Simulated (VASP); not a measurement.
A run of VASP 6.6.1 is set up as follows.

INCAR

```
SYSTEM = Sb
ALGO = Normal
EDIFF = 1E-7
EDIFFG = -0.005
ENCUT = 500
GGA = PE
GGA_COMPAT = .False.
IBRION = 2
ISIF = 3
ISMEAR = -1
LASPH = .True.
LCHARG = .False.
LREAL = .False.
LWAVE = .False.
NELM = 120
NELMIN = 4
NSW = 60
PREC = Accurate
PSTRESS = 220.0
SIGMA = 0.08
```

KPOINTS

```
k-points
0
Gamma
  15 15 15
  0 0 0
```

The input POSCAR:

```
Sb
1.0
    0.0000000000      2.2232298218      2.2232298218
    2.2232298218      0.0000000000      2.2232298218
    2.2232298218      2.2232298218      0.0000000000
Sb
1
Direct
    0.0000000000      0.0000000000      0.0000000000
```

Potentials or basis: VASP PAW PBE potentials, release 64 (Sb).

Launch:

```sh
$ cat potpaw_PBE.64/Sb/POTCAR > POTCAR
$ mpirun -np 1 vasp_std > vasp.out
```

(1) Estimate the relaxed cell.

(2) Predict the relaxed volume.

(3) Estimate the band gap on the k mesh.

Answers

(1) a = 3.143 Å, b = 3.143 Å, c = 3.143 Å, α = 60.00°, β = 60.00°, γ = 60.00°.

(2) 21.96 Å³/atom.

(3) zero (an odd number of electrons rules out a gap without spin polarisation).

Caveat: the cell is relaxed towards a set pressure, so the run minimises the enthalpy, not the energy; spin-orbit coupling is left out, which moves the levels of the heavy elements; an odd number of electrons without spin polarisation forces a metal; a magnetic or distorted state may lie lower.

A run of the PBE cell relaxation behind this took 15 s on one MPI rank of Intel Xeon 8481C. The host was shared, so the time is rough.
